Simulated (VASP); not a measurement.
# Al2Cu (Fmmm) in VASP: notebook

Runs on Al2Cu. Level: LDA. Tasks: single point.

All numbers are computed with VASP 6.6.1; they aren't measurements. Logs are shortened: lines on timing, memory, paths and dates and some standing lists are left out, and cuts for length are marked.

**1. The cell of the first run**

Symmetry: Fmmm, No. 69, orthorhombic system. The conventional cell has a = 5.245 Å, b = 5.698 Å, c = 6.067 Å, α = 90.00°, β = 90.00°, γ = 90.00°. Al (site symmetry 222) has 4 Cu at 2.46 Å and 6 Al at 2.62 to 3.03 Å within 3.2 Å. Within 3.2 Å of Cu (site symmetry mmm) lie 8 Al at 2.46 Å.

**2. Single point, LDA**

File INCAR:

```
SYSTEM = Al2Cu
ALGO = Fast
EDIFF = 1E-6
ENCUT = 520
ISIF = 2
ISMEAR = 0
LASPH = .TRUE.
LCHARG = .FALSE.
LREAL = .FALSE.
LWAVE = .FALSE.
NBANDS = 16
NELM = 80
PREC = Accurate
SIGMA = 0.15
```

File KPOINTS:

```
k-points
0
G
  14 14 14
  0 0 0
```

File POSCAR:

```
Al2Cu
1.0
   -1.8543191321      1.8543191321      3.0335643484
    1.8543191321     -1.8543191321      3.0335643484
    2.0146926787      2.0146926787     -3.0335643484
Al Cu
2 1
Direct
    0.7500000000      0.2500000000      0.5000000000
    0.2500000000      0.7500000000      0.5000000000
    0.5000000000      0.5000000000      0.0000000000
```

Potentials or basis: VASP PAW LDA potentials, release 64 (Al, Cu).

Started as:

```
$ cat potpaw_LDA.64/Al/POTCAR potpaw_LDA.64/Cu/POTCAR > POTCAR
$ mpirun -np 1 vasp_std > vasp.out
```

OUTCAR:

```text
SYSTEM = Al2Cu
   EDIFF = 1E-6
   ENCUT = 520
   ISIF = 2
   ISMEAR = 0
   LASPH = .TRUE.
   LREAL = .FALSE.
   NELM = 80
   PREC = Accurate

 ion  position               nearest neighbor table
   1  0.750  0.250  0.500-   3 2.46   3 2.46   3 2.46   3 2.46   2 2.62   2 2.62   2 2.85   2 2.85
                             2 3.03   2 3.03
   2  0.250  0.750  0.500-   3 2.46   3 2.46   3 2.46   3 2.46   1 2.62   1 2.62   1 2.85   1 2.85
                             1 3.03   1 3.03
   3  0.500  0.500  0.000-   2 2.46   1 2.46   1 2.46   2 2.46   1 2.46   2 2.46   2 2.46   1 2.46

  LATTYP: Found a face centered orthorhombic cell.
 ALAT       =     5.2448065312
 B/A-ratio  =     1.0864864865
 C/A-ratio  =     1.1567878931

  Lattice vectors:

 A1 = (   2.0146926787,   2.0146926787,   3.0335643484)
 A2 = (   1.8543191321,  -1.8543191321,   3.0335643484)
 A3 = (   3.8690118108,   0.1603735466,   0.0000000000)

Analysis of symmetry for initial positions (statically):
=====================================================================
 Subroutine PRICEL returns:
 Original cell was already a primitive cell.

 Routine SETGRP: Setting up the symmetry group for a
 face centered orthorhombic supercell.

 Subroutine GETGRP returns: Found  8 space group operations
 (whereof  8 operations were pure point group operations)
 out of a pool of  8 trial point group operations.

The static configuration has the point symmetry D_2h.

Analysis of symmetry for dynamics (positions and initial velocities):
=====================================================================
 Subroutine PRICEL returns:
 Original cell was already a primitive cell.

 Routine SETGRP: Setting up the symmetry group for a
 face centered orthorhombic supercell.

 Subroutine GETGRP returns: Found  8 space group operations
 (whereof  8 operations were pure point group operations)
 out of a pool of  8 trial point group operations.

The dynamic configuration has the point symmetry D_2h.

 Subroutine INISYM returns: Found  8 space group operations
 (whereof  8 operations are pure point group operations),
 and found     1 'primitive' translations

----------------------------------------------------------------------------------------

                                     Primitive cell

  volume of cell :      45.3322

  direct lattice vectors                    reciprocal lattice vectors
    -1.854319132  1.854319132  3.033564348    -0.010731970  0.258908779  0.164822612
     1.854319132 -1.854319132  3.033564348     0.258908779 -0.010731970  0.164822612
     2.014692679  2.014692679 -3.033564348     0.248176809  0.248176809  0.000000000

  length of vectors
     4.009926626  4.009926626  4.161788778     0.307108164  0.307108164  0.350975009

  position of ions in fractional coordinates (direct lattice)
     0.750000000  0.250000000  0.500000000
     0.250000000  0.750000000  0.500000000
     0.500000000  0.500000000  0.000000000

  ion indices of the primitive-cell ions
   primitive index   ion index
                 1           1
                 2           2
                 3           3

----------------------------------------------------------------------------------------

 KPOINTS: k-points

Automatic generation of k-mesh.
 Grid dimensions read from file:
 generate k-points for:   14   14   14

 Generating k-lattice:

  Cartesian coordinates                     Fractional coordinates (reciprocal lattice)
    -0.000766569  0.018493484  0.011773044     0.071428571  0.000000000 -0.000000000
     0.018493484 -0.000766569  0.011773044     0.000000000  0.071428571 -0.000000000
     0.017726915  0.017726915  0.000000000     0.000000000  0.000000000  0.071428571

  Length of vectors
     0.021936297  0.021936297  0.025069644

  Shift w.r.t. Gamma in fractional coordinates (k-lattice)
     0.000000000  0.000000000  0.000000000

 Subroutine IBZKPT returns following result:
 ===========================================

 Found    428 irreducible k-points:

 Following reciprocal coordinates:
            Coordinates               Weight
  0.000000  0.000000  0.000000      1.000000
  0.071429 -0.000000  0.000000      8.000000
  0.142857 -0.000000  0.000000      8.000000
  0.214286  0.000000  0.000000      8.000000
  0.285714 -0.000000  0.000000      8.000000
  0.357143 -0.000000  0.000000      8.000000
[... 16 lines left out ...]
  0.214286  0.142857  0.000000      8.000000
  0.285714  0.142857  0.000000      8.000000
 [... further k-points ...]
   k-points           NKPTS =    428   k-points in BZ     NKDIM =    428   number of bands    NBANDS=     16
   number of dos      NEDOS =    301   number of ions     NIONS =      3
   total plane-waves  NPLWV =  28800
   dimension x,y,z NGX =    30 NGY =   30 NGZ =   32
   dimension x,y,z NGXF=    60 NGYF=   60 NGZF=   64
   ions per type =               2   1
   NGX,Y,Z   is equivalent  to a cutoff of  12.44, 12.44, 12.78 a.u.
   NGXF,Y,Z  is equivalent  to a cutoff of  24.88, 24.88, 25.57 a.u.
 SYSTEM =  Al2Cu
   PREC   = accura    normal or accurate (medium, high low for compatibility)
   ISTART =      0    job   : 0-new  1-cont  2-samecut
   ICHARG =      2    charge: 1-file 2-atom 10-const
   ISPIN  =      1    spin polarized calculation?
   LNONCOLLINEAR =      F non collinear calculations
   LSORBIT =      F    spin-orbit coupling
   LASPH  =      T    aspherical Exc in radial PAW
   ENCUT  =  520.0 eV  38.22 Ry    6.18 a.u.   7.46  7.46  7.74*2*pi/ulx,y,z
   NELM   =     80;   NELMIN=  2; NELMDL= -5     # of ELM steps
   EDIFF  = 0.1E-05   stopping-criterion for ELM
   LREAL  =      F    real-space projection
   EDIFFG = 0.1E-04   stopping-criterion for IOM
   NSW    =      0    number of steps for IOM
   IBRION =     -1    ionic relax: 0-MD 1-quasi-New 2-CG
   NFREE  =      0    steps in history (QN), initial steepest desc. (CG)
   ISIF   =      2    stress and relaxation
   ISYM   =      2    0-nonsym 1-usesym 2-fastsym
   POTIM  = 0.5000    time-step for ionic-motion
   TEBEG  =    0.0;   TEEND  =   0.0 temperature during run
   PSTRESS=    0.0 pullay stress
   NELECT =      17.0000    total number of electrons
   NUPDOWN=      -1.0000    fix difference up-down
   EMIN   =  10.00;   EMAX   =-10.00  energy-range for DOS
   EFERMI =   0.00;   METHOD = LEGACY
   ISMEAR =     0;   SIGMA  =   0.15  broadening in eV -4-tet -1-fermi 0-gaus
   EFERMI_NEDOS =   21; number of points for ismear=-14 and -15
   IALGO  =     68    algorithm
   IMIX   =      4    mixing-type and parameters
     AMIX     =   0.40;   BMIX     =  1.00
     AMIX_MAG =   1.60;   BMIX_MAG =  1.00
  volume/ion in A,a.u.               =      15.11       101.97
  Fermi-wavevector in a.u.,A,eV,Ry     =   1.180562  2.230940 18.962817  1.393728
  Thomas-Fermi vector in A             =   2.316852
   LORBIT       =      0    0 simple, 1 ext, 2 COOP (PROOUT), +10 PAW based schemes
   GGA     = CA    functional components
   LHFCALC =     F    Hartree Fock is set to
   AEXX    =    0.0000 exact exchange contribution
   IVDW    =     0    specifies the selected vdW correction
   LEPSILON=     F    determine dielectric tensor
   LRPA    =     F    only Hartree local field effects (RPA)
 non-spin polarized calculation
 RMM-DIIS sequential band-by-band and
 Gauss-broadening in eV      SIGMA  =   0.15
  energy-cutoff  :      520.00
  volume of cell :       45.33
 maximum number of plane-waves:      1241
 NGX is ok and might be reduce to    30

 number of electron      17.0000010 magnetization

 Free energy of the ion-electron system (eV)
  ---------------------------------------------------
  ext. energy  EPLUGINS =         0.00000000
  ---------------------------------------------------
  free energy    TOTEN  =       -13.53273882 eV

  energy without entropy =      -13.52269220  energy(sigma->0) =      -13.52771551

 E-fermi :   7.3363     XC(G=0): -10.8812

 val. band max:        7.3221260653   @ k =  -0.2143  -0.2857   0.2143
 cond. band min:       7.3368539287   @ k =   0.4286  -0.0000   0.1429
 fundamental gap:      0.0147278634
 Fermi energy:         7.3363201120

 k-point     1 :       0.0000    0.0000    0.0000
  band No.  band energies     occupation
      1      -3.1823      2.00000
      2       2.4925      2.00000
      3       2.5819      2.00000
      4       2.6341      2.00000
      5       3.0326      2.00000
      6       3.2413      2.00000
[... 8 lines left out ...]
     15      13.8807      0.00000
     16      14.2540      0.00000

 k-point     2 :       0.0714   -0.0000    0.0000
  band No.  band energies     occupation
      1      -3.1113      2.00000
      2       2.4859      2.00000
      3       2.5825      2.00000
      4       2.6382      2.00000
      5       3.0319      2.00000
      6       3.2368      2.00000
[... 8 lines left out ...]
     15      13.6770      0.00000
     16      14.3639      0.00000

 k-point     3 :       0.1429   -0.0000    0.0000
  band No.  band energies     occupation
      1      -2.8990      2.00000
      2       2.4393      2.00000
      3       2.5981      2.00000
      4       2.6556      2.00000
      5       3.0344      2.00000
      6       3.2253      2.00000
[... 8 lines left out ...]
     15      13.8884      0.00000
     16      14.6813      0.00000

 k-point     4 :       0.2143    0.0000    0.0000
  band No.  band energies     occupation
      1      -2.5485      2.00000
      2       2.3263      2.00000
      3       2.6361      2.00000
      4       2.6772      2.00000
      5       3.0515      2.00000
      6       3.2119      2.00000
[... 8 lines left out ...]
     15      14.3798      0.00000
     16      14.9851      0.00000
[... 324 lines left out ...]
 k-point    22 :       0.1429    0.1429    0.0000
  band No.  band energies     occupation
      1      -2.4893      2.00000
      2       2.4664      2.00000
      3       2.5579      2.00000
      4       2.7188      2.00000
      5       2.9880      2.00000
      6       3.2161      2.00000
[... 8 lines left out ...]
     15      16.0018      0.00000
     16      17.0734      0.00000

 k-point    23 :       0.2143    0.1429    0.0000
  band No.  band energies     occupation
      1      -2.0803      2.00000
      2       2.3617      2.00000
      3       2.5904      2.00000
      4       2.7595      2.00000
      5       2.9898      2.00000
      6       3.1988      2.00000
[... 8 lines left out ...]
     15      16.9421      0.00000
     16      17.2973      0.00000

 k-point    24 :       0.2857    0.1429    0.0000
  band No.  band energies     occupation
      1      -1.5459      2.00000
      2       2.1430      2.00000
      3       2.6284      2.00000
      4       2.7715      2.00000
      5       3.0324      2.00000
      6       3.1653      2.00000
[... 8 lines left out ...]
     15      16.3908      0.00000
     16      17.7619      0.00000

 [... further k-points ...]

------------------------ aborting loop because EDIFF is reached ----------------------------------------

  FORCE on cell =-STRESS in cart. coord.  units (eV):
  Direction    XX          YY          ZZ          XY          YZ          ZX
  --------------------------------------------------------------------------------------
  -------------------------------------------------------------------------------------
  Total        1.6013778      1.6013778     -1.3568028     -1.7763836      0.0000000      0.0000000
  in kB       56.5975858     56.5975858    -47.9535551    -62.7828245      0.0000000      0.0000000
  external PRESSURE =      21.7472055 kB  Pullay stress =       0.0000000 kB

 VOLUME and BASIS-vectors are now :
 -----------------------------------------------------------------------------
  energy-cutoff  :      520.00
  volume of cell :       45.33
      direct lattice vectors                 reciprocal lattice vectors
    -1.854319132  1.854319132  3.033564348    -0.010731970  0.258908779  0.164822612
     1.854319132 -1.854319132  3.033564348     0.258908779 -0.010731970  0.164822612
     2.014692679  2.014692679 -3.033564348     0.248176809  0.248176809  0.000000000

 POSITION                                       TOTAL-FORCE (eV/Angst)
 -----------------------------------------------------------------------------------
      0.08019      1.93451      1.51678         0.000000     -0.000000     -0.000000
      1.93451      0.08019      1.51678        -0.000000      0.000000     -0.000000
      0.00000      0.00000      3.03356         0.000000      0.000000      0.000000
 -----------------------------------------------------------------------------------
    total drift:                                0.000000     -0.000000      0.000000

  FREE ENERGIE OF THE ION-ELECTRON SYSTEM (eV)
  ---------------------------------------------------
  free  energy   TOTEN  =       -13.5327388243 eV

  energy  without entropy=      -13.5226921999  energy(sigma->0) =      -13.52771551
```

Wall time 5.9 min (1 thread of Intel Xeon Platinum 8488C (Sapphire Rapids), shared host); peak memory 0.39 GiB.

What came out:

```
Free energy            : -13.5327 eV
Pressure               : 2.2 GPa
Band gap on the k mesh : zero (an odd number of electrons rules out a gap without spin polarisation)
```

Caveat: the cell differs from its parent crystal (strain +e along x and -e along y -0.0400, strain +e along z and -e/2 along x and y +0.0700); the stress differs along the axes, from -5 to 6 GPa.

**3. Single point, LDA**

File INCAR:

```
PREC = Accurate
ENCUT = 520
EDIFF = 1E-6
ISMEAR = 0
SIGMA = 0.15
LREAL = False
LASPH = True
NELM = 60
ALGO = Fast
ISIF = 2
LWAVE = False
LCHARG = False
GGA = CA
NBANDS = 16
```

File KPOINTS:

```
Automatic mesh
0
Gamma
  14 14 14
```

File POSCAR:

```
Al2Cu
1.0
   -2.0213080875      2.0213080875      2.6366493870
    2.0213080875     -2.0213080875      2.6366493870
    2.1283574298      2.1283574298     -2.6366493870
Al Cu
2 1
Direct
    0.7500000000      0.2500000000      0.5000000000
    0.2500000000      0.7500000000      0.5000000000
    0.5000000000      0.5000000000      0.0000000000
```

Potentials or basis: VASP PAW LDA potentials, release 64 (Al, Cu).

Started as:

```
$ cat potpaw_LDA.64/Al/POTCAR potpaw_LDA.64/Cu/POTCAR > POTCAR
$ mpirun -np 1 vasp_std > vasp.out
```

Run time: 6.2 min. Hardware: 1 thread of Intel Xeon Platinum 8488C (Sapphire Rapids), shared host; peak memory 0.39 GiB.

It converged, with:

| Quantity | Value |
| --- | --- |
| Free energy | -13.5598 eV |
| Pressure | 1.9 GPa |
| Band gap on the k mesh | zero (an odd number of electrons rules out a gap without spin polarisation) |

Stress tensor (GPa, compression positive):
```
-2.62 -1.75  0.00
-1.75 -2.62  0.00
 0.00  0.00 11.02
```

Levels at points of the mesh, in eV from the Fermi level:
```csv
k point,band 5,band 6,band 7,band 8,band 9,band 10,band 11,band 12,band 13,band 14
"(0.00, 0.00, 0.00)",-4.30,-4.10,2.30,2.45,2.95,3.23,3.47,3.81,4.65,5.34
"(0.50, 0.00, 0.00)",-4.23,-4.12,-4.02,0.10,1.03,2.35,2.98,4.81,4.83,9.18
"(0.50, 0.50, 0.00)",-4.15,-4.11,-3.81,-2.39,-1.42,0.64,1.67,8.69,8.92,9.50
"(0.00, 0.00, 0.50)",-4.24,-4.11,-3.96,-1.89,-1.28,1.28,1.93,8.98,9.94,10.89
"(0.50, 0.50, 0.50)",-4.17,-4.07,-3.64,-2.68,-2.30,-0.37,1.11,9.24,9.82,9.90
```

Caveat: the cell differs from its parent crystal (strain +e along x and -e along y -0.0267, strain +e along z and -e/2 along x and y -0.0700); the stress differs along the axes, from -3 to 11 GPa.
